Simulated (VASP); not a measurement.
Input of a VASP 6.6.1 run:

File INCAR:

```
SYSTEM = NaHF2
ALGO = Fast
EDIFF = 1E-6
ENCUT = 520
ISIF = 2
ISMEAR = 0
LASPH = .TRUE.
LCHARG = .TRUE.
LELF = .TRUE.
LREAL = .FALSE.
LVHAR = .TRUE.
LWAVE = .FALSE.
NBANDS = 19
NELM = 100
PREC = Accurate
SIGMA = 0.05
```

KPOINTS

```
k-points
0
G
  9 9 9
  0 0 0
```

File POSCAR:

```
NaHF2
1.0
    1.6687742952      0.9634523979      4.5200460948
   -1.6767521267      0.9644287082      4.5227894354
   -0.0031434062     -1.9343558533      4.5228009495
Na H F
1 1 2
Direct
   -0.0000032523     -0.0000006353     -0.0000006166
    0.5000018486      0.5000025359      0.5000025648
    0.4167728836      0.4159285570      0.4159251203
    0.5832285202      0.5840695424      0.5840729316
```

Potentials or basis: VASP PAW LDA potentials, release 64 (Na_pv, H, F).

Launch:

```console
$ cat potpaw_LDA.64/Na_pv/POTCAR potpaw_LDA.64/H/POTCAR potpaw_LDA.64/F/POTCAR > POTCAR
$ mpirun -np 1 vasp_std > vasp.out
```

Task: What does it give for the pressure?

Result: 0.2 GPa.

Task: What does it give for the band gap on the k mesh?

Result: 6.87 eV (least direct gap 7.07 eV).

Task: Estimate the largest force.

Result: 0.098 eV/Å.

Forces in eV/Å, atoms in the order of the input:
```
Na   0.000  0.000  0.000
H    0.000  0.000 -0.001
F    0.000  0.000 -0.098
F    0.000  0.000  0.098
```

Caveat: an odd mesh through Γ misses points on the zone boundary, where band edges can lie.

Cost: the LDA single point behind this (4 atoms in its input) took 4.2 min on one MPI rank of AMD EPYC 9R45 (Zen 5). The host was shared with other jobs.
